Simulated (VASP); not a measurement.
# Si8AgO16 (a cell with a defect) in VASP: notebook

Si8AgO16 (a cell with a defect) is run at these levels: LDA, PBE; tasks: single point.

Everything below comes from runs of VASP 6.6.1. Logs are shortened: lines on timing, memory, paths and dates and some standing lists are left out, and cuts for length are marked.

## Step 1: The cell of the first run

The cell holds a defect, 25 atoms: a = 8.726 Å, b = 8.726 Å, c = 7.186 Å, α = 65.69°, β = 65.69°, γ = 48.63°.

## Step 2: Single point, LDA

File INCAR:

```
  PREC = Accurate
  ENCUT = 520
  EDIFF = 1E-6
  ISMEAR = -1
  SIGMA = 0.01
  LREAL = False
  LASPH = True
  NELM = 120
  ALGO = Normal
  ISIF = 2
  LWAVE = False
  LCHARG = False
  GGA = CA
  NELECT = 138.0
  NBANDS = 88
  GGA_COMPAT = False
```

File KPOINTS:

```
Automatic mesh
0
Gamma
  1 1 1
  0.25 0.25 0.25
```

File POSCAR:

```
Si8AgO16
1.0
    0.0000000000      5.0813926894      7.0944098913
    5.0813926894      0.0000000000      7.0944098913
    5.0813926894      5.0813926894      0.0000000000
Si O Ag
8 16 1
Direct
    0.2520733889      0.2492170765      0.4534656773
    0.7494107962      0.7522448266      0.9531607048
    0.0819884027      0.6652241025      0.1298900940
    0.5767097170      0.1715547218      0.6247763374
    0.4253009655      0.8293563080      0.3718198507
    0.9199679728      0.3357595505      0.8762188634
    0.0011484937      0.0001310426      0.2914162426
    0.5011388549      0.5003671745      0.7935916969
    0.0891730799      0.2324532696      0.6701201312
    0.5924445341      0.7334685459      0.1674028261
    0.4915482919      0.3354984523      0.7571490705
    0.9900297546      0.8358216792      0.2570978481
    0.4054332516      0.2710072006      0.4950746827
    0.9088143806      0.7720890580      0.9929369313
    0.2032701343      0.8764611330      0.3921055485
    0.7071570800      0.3724550620      0.8880362136
    0.0152674823      0.1604233954      0.0788772716
    0.5143175444      0.6606028414      0.5796393273
    0.3851868575      0.0425615008      0.3611648030
    0.8884187142      0.5451572549      0.8580104151
    0.2919504380      0.6324872710      0.9616384041
    0.7965954929      0.1275684829      0.4669594905
    0.1172781929      0.4528339480      0.2851194122
    0.6198418632      0.9556136191      0.7828325845
   -0.0005885185      0.0014074164      0.7349488493
```

Potentials or basis: VASP PAW LDA potentials, release 64 (Si, O, Ag).

Run with:

```
$ cat potpaw_LDA.64/Si/POTCAR potpaw_LDA.64/O/POTCAR potpaw_LDA.64/Ag/POTCAR > POTCAR
$ mpirun -np 1 vasp_std > vasp.out
```

OUTCAR:

```text
PREC = Accurate
   ENCUT = 520
   EDIFF = 1E-6
   ISMEAR = -1
   LREAL = False
   LASPH = True
   NELM = 120
   ISIF = 2
   GGA = CA
   NELECT = 138.0

 ion  position               nearest neighbor table
   1  0.252  0.249  0.453-  19 1.62  13 1.62  23 1.63   9 1.65   3 3.09   4 3.11   5 3.13
   2  0.749  0.752  0.953-  24 1.62  10 1.62  20 1.63  14 1.65   6 3.09   5 3.11   4 3.12
   3  0.082  0.665  0.130-  23 1.61  12 1.62  21 1.63  14 1.65  25 3.04   1 3.09   7 3.13
   4  0.577  0.172  0.625-  13 1.62  24 1.62  11 1.62  22 1.65   1 3.11   2 3.12   8 3.14  25 3.26

   5  0.425  0.829  0.372-  10 1.62  19 1.62  18 1.62  15 1.65   2 3.11   1 3.13   8 3.14  25 3.28

   6  0.920  0.336  0.876-  20 1.61  17 1.62  16 1.63   9 1.65  25 3.03   2 3.09   7 3.13
   7  0.001  0.000  0.291-  17 1.62  12 1.62  15 1.64  22 1.64   3 3.13   6 3.13  25 3.19
   8  0.501  0.500  0.794-  18 1.62  11 1.62  16 1.63  21 1.63   5 3.14   4 3.14
   9  0.089  0.232  0.670-   6 1.65   1 1.65  25 2.43
  10  0.592  0.733  0.167-   5 1.62   2 1.62
  11  0.492  0.335  0.757-   8 1.62   4 1.62
  12  0.990  0.836  0.257-   7 1.62   3 1.62
  13  0.405  0.271  0.495-   4 1.62   1 1.62
  14  0.909  0.772  0.993-   3 1.65   2 1.65  25 2.43
  15  0.203  0.876  0.392-   7 1.64   5 1.65  25 2.54
  16  0.707  0.372  0.888-   6 1.63   8 1.63
  17  0.015  0.160  0.079-   7 1.62   6 1.62
  18  0.514  0.661  0.580-   8 1.62   5 1.62
  19  0.385  0.043  0.361-   1 1.62   5 1.62
  20  0.888  0.545  0.858-   6 1.61   2 1.63
  21  0.292  0.632  0.962-   3 1.63   8 1.63
  22  0.797  0.128  0.467-   7 1.64   4 1.65  25 2.56
  23  0.117  0.453  0.285-   3 1.61   1 1.63
  24  0.620  0.956  0.783-   2 1.62   4 1.62
  25  0.999  0.001  0.735-  14 2.43   9 2.43  15 2.54  22 2.56   6 3.03   3 3.04   7 3.19   4 3.26
                             5 3.28

  LATTYP: Found a body centered tetragonal cell.
 ALAT       =     7.1861744571
 C/A-ratio  =     1.9744608021

  Lattice vectors:

 A1 = (  -5.0813926894,   0.0000000000,   7.0944098913)
 A2 = (   5.0813926894,   0.0000000000,   7.0944098913)
 A3 = (   0.0000000000,   5.0813926894,  -7.0944098913)

Analysis of symmetry for initial positions (statically):
=====================================================================
 Subroutine PRICEL returns:
 Original cell was already a primitive cell.

 Routine SETGRP: Setting up the symmetry group for a
 body centered tetragonal supercell.

 Subroutine GETGRP returns: Found  1 space group operations
 (whereof  1 operations were pure point group operations)
 out of a pool of 16 trial point group operations.

The static configuration has the point symmetry C_1 .

Analysis of symmetry for dynamics (positions and initial velocities):
=====================================================================
 Subroutine PRICEL returns:
 Original cell was already a primitive cell.

 Routine SETGRP: Setting up the symmetry group for a
 body centered tetragonal supercell.

 Subroutine GETGRP returns: Found  1 space group operations
 (whereof  1 operations were pure point group operations)
 out of a pool of 16 trial point group operations.

The dynamic configuration has the point symmetry C_1 .

 Subroutine INISYM returns: Found  1 space group operations
 (whereof  1 operations are pure point group operations),
 and found     1 'primitive' translations

----------------------------------------------------------------------------------------

                                     Primitive cell

  volume of cell :     366.3632

  direct lattice vectors                    reciprocal lattice vectors
     0.000000000  5.081392689  7.094409891    -0.098398221  0.098398221  0.070478025
     5.081392689  0.000000000  7.094409891     0.098398221 -0.098398221  0.070478025
     5.081392689  5.081392689  0.000000000     0.098398221  0.098398221 -0.070478025

  length of vectors
     8.726465686  8.726465686  7.186174457     0.155985806  0.155985806  0.155985806

  position of ions in fractional coordinates (direct lattice)
     0.252073389  0.249217077  0.453465677
     0.749410796  0.752244827  0.953160705
     0.081988403  0.665224102  0.129890094
     0.576709717  0.171554722  0.624776337
     0.425300966  0.829356308  0.371819851
     0.919967973  0.335759551  0.876218863
[... 17 lines left out ...]
     0.619841863  0.955613619  0.782832584
     0.999411481  0.001407416  0.734948849

  ion indices of the primitive-cell ions
   primitive index   ion index
                 1           1
                 2           2
                 3           3
                 4           4
                 5           5
                 6           6
[... 17 lines left out ...]
                24          24
                25          25

----------------------------------------------------------------------------------------

 KPOINTS: Automatic mesh

Automatic generation of k-mesh.
 Grid dimensions read from file:
 generate k-points for:    1    1    1

 Generating k-lattice:

  Cartesian coordinates                     Fractional coordinates (reciprocal lattice)
    -0.098398221  0.098398221  0.070478025     1.000000000  0.000000000  0.000000000
     0.098398221 -0.098398221  0.070478025     0.000000000  1.000000000  0.000000000
     0.098398221  0.098398221 -0.070478025    -0.000000000 -0.000000000  1.000000000

  Length of vectors
     0.155985806  0.155985806  0.155985806

  Shift w.r.t. Gamma in fractional coordinates (k-lattice)
     0.250000000  0.250000000  0.250000000

 Subroutine IBZKPT returns following result:
 ===========================================

 Found      4 irreducible k-points:

 Following reciprocal coordinates:
            Coordinates               Weight
  0.250000  0.250000  0.250000      2.000000
  0.250000  0.000000  0.000000      2.000000
  0.000000  0.000000 -0.250000      2.000000
  0.000000  0.250000  0.000000      2.000000
   k-points           NKPTS =      4   k-points in BZ     NKDIM =      4   number of bands    NBANDS=     88
   number of dos      NEDOS =    301   number of ions     NIONS =     25
   total plane-waves  NPLWV = 264600
   dimension x,y,z NGX =    70 NGY =   70 NGZ =   54
   dimension x,y,z NGXF=   140 NGYF=  140 NGZF=  108
   ions per type =               8  16   1
   NGX,Y,Z   is equivalent  to a cutoff of  13.34, 13.34, 12.49 a.u.
   NGXF,Y,Z  is equivalent  to a cutoff of  26.67, 26.67, 24.98 a.u.
 SYSTEM =  unknown system
   PREC   = accura    normal or accurate (medium, high low for compatibility)
   ISTART =      0    job   : 0-new  1-cont  2-samecut
   ICHARG =      2    charge: 1-file 2-atom 10-const
   ISPIN  =      1    spin polarized calculation?
   LNONCOLLINEAR =      F non collinear calculations
   LSORBIT =      F    spin-orbit coupling
   LASPH  =      T    aspherical Exc in radial PAW
   ENCUT  =  520.0 eV  38.22 Ry    6.18 a.u.  16.23 16.23 13.36*2*pi/ulx,y,z
   NELM   =    120;   NELMIN=  2; NELMDL= -5     # of ELM steps
   EDIFF  = 0.1E-05   stopping-criterion for ELM
   LREAL  =      F    real-space projection
   EDIFFG = 0.1E-04   stopping-criterion for IOM
   NSW    =      0    number of steps for IOM
   IBRION =     -1    ionic relax: 0-MD 1-quasi-New 2-CG
   NFREE  =      0    steps in history (QN), initial steepest desc. (CG)
   ISIF   =      2    stress and relaxation
   ISYM   =      2    0-nonsym 1-usesym 2-fastsym
   POTIM  = 0.5000    time-step for ionic-motion
   TEBEG  =    0.0;   TEEND  =   0.0 temperature during run
   PSTRESS=    0.0 pullay stress
   NELECT =     138.0000    total number of electrons
   NUPDOWN=      -1.0000    fix difference up-down
   EMIN   =  10.00;   EMAX   =-10.00  energy-range for DOS
   EFERMI =   0.00;   METHOD = LEGACY
   ISMEAR =    -1;   SIGMA  =   0.01  broadening in eV -4-tet -1-fermi 0-gaus
   EFERMI_NEDOS =   21; number of points for ismear=-14 and -15
   IALGO  =     38    algorithm
   IMIX   =      4    mixing-type and parameters
     AMIX     =   0.40;   BMIX     =  1.00
     AMIX_MAG =   1.60;   BMIX_MAG =  1.00
  volume/ion in A,a.u.               =      14.65        98.89
  Fermi-wavevector in a.u.,A,eV,Ry     =   1.182308  2.234238 19.018931  1.397852
  Thomas-Fermi vector in A             =   2.318565
   LORBIT       =      0    0 simple, 1 ext, 2 COOP (PROOUT), +10 PAW based schemes
   GGA     = CA    functional components
   LHFCALC =     F    Hartree Fock is set to
   AEXX    =    0.0000 exact exchange contribution
   IVDW    =     0    specifies the selected vdW correction
   LEPSILON=     F    determine dielectric tensor
   LRPA    =     F    only Hartree local field effects (RPA)
 non-spin polarized calculation
  energy-cutoff  :      520.00
  volume of cell :      366.36
 maximum number of plane-waves:      9873
 NGX is ok and might be reduce to    70

 number of electron     137.9999993 magnetization

 Free energy of the ion-electron system (eV)
  ---------------------------------------------------
  ext. energy  EPLUGINS =         0.00000000
  ---------------------------------------------------
  free energy    TOTEN  =      -212.23602778 eV

  energy without entropy =     -212.23602778  energy(sigma->0) =     -212.23602778

 E-fermi :   0.7102     XC(G=0):  -9.0403

 val. band max:        0.4849721916   @ k =   0.0000   0.2500   0.0000
 cond. band min:       4.4860613684   @ k =   0.0000   0.2500   0.0000
 fundamental gap:      4.0010891769
 Fermi energy:         0.7102275487

 k-point     1 :       0.2500    0.2500    0.2500
  band No.  band energies     occupation
      1     -18.9852      2.00000
      2     -18.4682      2.00000
      3     -18.4079      2.00000
      4     -18.2938      2.00000
      5     -17.9944      2.00000
      6     -17.9277      2.00000
[... 73 lines left out ...]
     80       9.1304      0.00000
     81       9.1963      0.00000

 k-point     2 :       0.2500    0.0000    0.0000
  band No.  band energies     occupation
      1     -18.9848      2.00000
      2     -18.4271      2.00000
      3     -18.4087      2.00000
      4     -18.3701      2.00000
      5     -17.9562      2.00000
      6     -17.8752      2.00000
[... 73 lines left out ...]
     80       9.0634      0.00000
     81       9.1158      0.00000

 k-point     3 :       0.0000    0.0000   -0.2500
  band No.  band energies     occupation
      1     -18.9852      2.00000
      2     -18.4674      2.00000
      3     -18.4084      2.00000
      4     -18.2947      2.00000
      5     -17.9946      2.00000
      6     -17.9267      2.00000
[... 73 lines left out ...]
     80       9.1242      0.00000
     81       9.2024      0.00000

 k-point     4 :       0.0000    0.2500    0.0000
  band No.  band energies     occupation
      1     -18.9877      2.00000
      2     -18.5023      2.00000
      3     -18.3129      2.00000
      4     -18.3016      2.00000
      5     -18.0907      2.00000
      6     -17.9301      2.00000
[... 73 lines left out ...]
     80       9.0274      0.00000
     81       9.1587      0.00000
 [bands above 81 left out]

------------------------ aborting loop because EDIFF is reached ----------------------------------------

  FORCE on cell =-STRESS in cart. coord.  units (eV):
  Direction    XX          YY          ZZ          XY          YZ          ZX
  --------------------------------------------------------------------------------------
  -------------------------------------------------------------------------------------
  Total      -19.6423120    -19.6107837    -20.8738763      0.2770208     -0.3825097      0.2512761
  in kB      -85.8996507    -85.7617714    -91.2855209      1.2114659     -1.6727893      1.0988792
  external PRESSURE =     -87.6489810 kB  Pullay stress =       0.0000000 kB

 VOLUME and BASIS-vectors are now :
 -----------------------------------------------------------------------------
  energy-cutoff  :      520.00
  volume of cell :      366.36
      direct lattice vectors                 reciprocal lattice vectors
     0.000000000  5.081392689  7.094409891    -0.098398221  0.098398221  0.070478025
     5.081392689  0.000000000  7.094409891     0.098398221 -0.098398221  0.070478025
     5.081392689  5.081392689  0.000000000     0.098398221  0.098398221 -0.070478025

 POSITION                                       TOTAL-FORCE (eV/Angst)
 -----------------------------------------------------------------------------------
      3.57061      3.58512      3.55636        -0.067951     -0.026661      0.011484
      8.66584      8.65143     10.65336        -0.047851     -0.062763      0.008424
      4.04029      1.07664      5.30103         0.057732     -0.068798      0.063044
      4.04647      6.10522      5.30849         0.056049      0.017526      0.008424
      6.10365      4.05048      8.90105         0.023541      0.066371     -0.006978
      6.15854      9.12713      8.90865        -0.064618      0.058327     -0.064394
[... 17 lines left out ...]
      8.83373      7.12754     11.17693         0.041233      0.197689      0.268081
      3.74172      8.81297      7.10022        -0.030593     -0.022059      0.005718
 -----------------------------------------------------------------------------------
    total drift:                                0.000638      0.000233     -0.000149

  FREE ENERGIE OF THE ION-ELECTRON SYSTEM (eV)
  ---------------------------------------------------
  free  energy   TOTEN  =      -212.2360277834 eV

  energy  without entropy=     -212.2360277834  energy(sigma->0) =     -212.23602778
```

It took 5.1 min on 1 thread of Intel Xeon (Emerald Rapids), shared host; peak memory 0.47 GiB.

What came out:

```yaml
Free_energy: -212.2360 eV
Largest_force: 0.338 eV/Å
```

Forces on the atoms (eV/Å):
```
Si  -0.068 -0.027  0.011
Si  -0.048 -0.063  0.008
Si   0.058 -0.069  0.063
Si   0.056  0.018  0.008
Si   0.024  0.066 -0.007
Si  -0.065  0.058 -0.064
Si   0.037  0.030 -0.016
Si  -0.020 -0.008 -0.003
O    0.038 -0.050 -0.032
O    0.184 -0.030  0.276
O   -0.176  0.024  0.263
O   -0.175  0.003  0.264
O   -0.052  0.170 -0.276
O   -0.064  0.037  0.033
O    0.158 -0.085  0.177
O   -0.144 -0.136  0.196
O    0.027 -0.183 -0.252
O    0.051 -0.179 -0.261
O    0.177  0.008 -0.268
O    0.185  0.012 -0.272
O   -0.136 -0.132 -0.208
O   -0.110  0.162 -0.186
O    0.053  0.194  0.271
O    0.041  0.198  0.268
Ag  -0.031 -0.022  0.006
```

Caveat: the cell carries a net charge on a neutralising background, which shifts energy and pressure; the cell is charged against a uniform background, so pressure and absolute levels hang on convention.

## Step 3: Single point, PBE, collinear spin

File INCAR:

```
SYSTEM = Si8AgO16
PREC = Accurate ; ENCUT = 520
EDIFF = 1E-6 ; ISMEAR = 0
SIGMA = 0.01 ; LREAL = .False.
LASPH = .True. ; NELM = 200
ALGO = Normal ; ISIF = 2
LWAVE = .False. ; LCHARG = .False.
ISPIN = 2 ; MAGMOM = 0 0 0 0 0 0 0 0 0.03 0 0.01 0.01 0 0.03 0.02 0.02 0.01 0.01 0.01 0 0.02 0.02 0 0.01 0.17
LORBIT = 11 ; NUPDOWN = 1.0
LMAXMIX = 4 ; GGA = PE
NBANDS = 92 ; GGA_COMPAT = .False.
```

KPOINTS is that of step 2.

File POSCAR:

```
Si8AgO16
1.0
    0.0000000000      5.0813926900      7.0944098900
    5.0813926900      0.0000000000      7.0944098900
    5.0813926900      5.0813926900      0.0000000000
Si O Ag
8 16 1
Direct
    0.2568496208      0.2475057788      0.4510861027
    0.7437957692      0.7507262215      0.9560350294
    0.0804263676      0.6645163642      0.1284327344
    0.5825482145      0.1690425234      0.6208213778
    0.4179179771      0.8287850773      0.3735852372
    0.9207356902      0.3329717926      0.8742834536
    0.0004417568     -0.0011765237      0.2865837169
    0.5004318300      0.4988463808      0.7934700160
    0.1012046793      0.2396078180      0.6723949311
    0.5838744564      0.7342255752      0.1675681410
    0.4855833539      0.3408919680      0.7497291643
    0.9830938042      0.8371764313      0.2561230143
    0.4205169312      0.2614439563      0.4822899669
    0.9042790271      0.7559044747      1.0085583237
    0.2091785496      0.8620281609      0.3789004829
    0.7051605028      0.3751526365      0.8868037084
    0.0149700376      0.1640754975      0.0799483339
    0.5130573621      0.6602670617      0.5795150380
    0.3796957012      0.0424000394      0.3590749440
    0.8777320567      0.5491153445      0.8559406070
    0.2997020306      0.6176049106      0.9730641977
    0.7946663112      0.1318727139      0.4553466123
    0.1186024579      0.4513299290      0.2872372556
    0.6177155117      0.9577242861      0.7847963744
    0.0043276525     -0.0031438818      0.7383432602
```

Potentials or basis: VASP PAW PBE potentials, release 64 (Si, O, Ag).

Run with:

```
$ cat potpaw_PBE.64/Si/POTCAR potpaw_PBE.64/O/POTCAR potpaw_PBE.64/Ag/POTCAR > POTCAR
$ mpirun -np 1 vasp_std > vasp.out
```

It took 9.3 min on 1 thread of Intel Xeon (Emerald Rapids), shared host; peak memory 0.88 GiB.

Results (log left out):

- Free energy: -189.1210 eV
- Pressure: 2.7 GPa
- Largest force: 0.053 eV/Å
- Net moment: 1.00 μB per cell
- Site moments: Si +0.00; O +0.03, +0.00, +0.01, +0.02 (each value once); Ag +0.28 μB
- Valence electrons inside the program's atomic spheres: Si 1.62, 1.61 (each value once); O 5.24, 5.23, 5.25 (each value once); Ag 9.81

Forces on the atoms (eV/Å):
```
Si  -0.026 -0.007 -0.016
Si  -0.003 -0.013  0.021
Si   0.033 -0.026  0.021
Si   0.028 -0.024 -0.009
Si  -0.001  0.038  0.024
Si  -0.036  0.019 -0.007
Si  -0.017 -0.006 -0.007
Si  -0.011  0.018  0.003
O    0.004 -0.003 -0.021
O   -0.005  0.009  0.012
O   -0.007  0.009  0.003
O    0.021 -0.003 -0.001
O   -0.006 -0.001  0.005
O   -0.020 -0.019 -0.007
O    0.026  0.014 -0.021
O    0.013  0.001  0.031
O    0.002 -0.013  0.001
O    0.001 -0.037 -0.013
O    0.015 -0.012  0.002
O   -0.006 -0.009 -0.001
O   -0.015  0.005 -0.050
O    0.003  0.026  0.008
O   -0.008  0.015  0.012
O    0.004  0.023  0.016
Ag   0.010 -0.004 -0.005
```

Stress tensor (GPa, compression positive):
```
 2.65  0.18  0.09
 0.18  2.54 -0.13
 0.09 -0.13  2.94
```

Caveat: the k points lie up to 0.49 Å⁻¹ apart; the total moment is fixed, so each spin has its own Fermi level and the state may be an excited one.
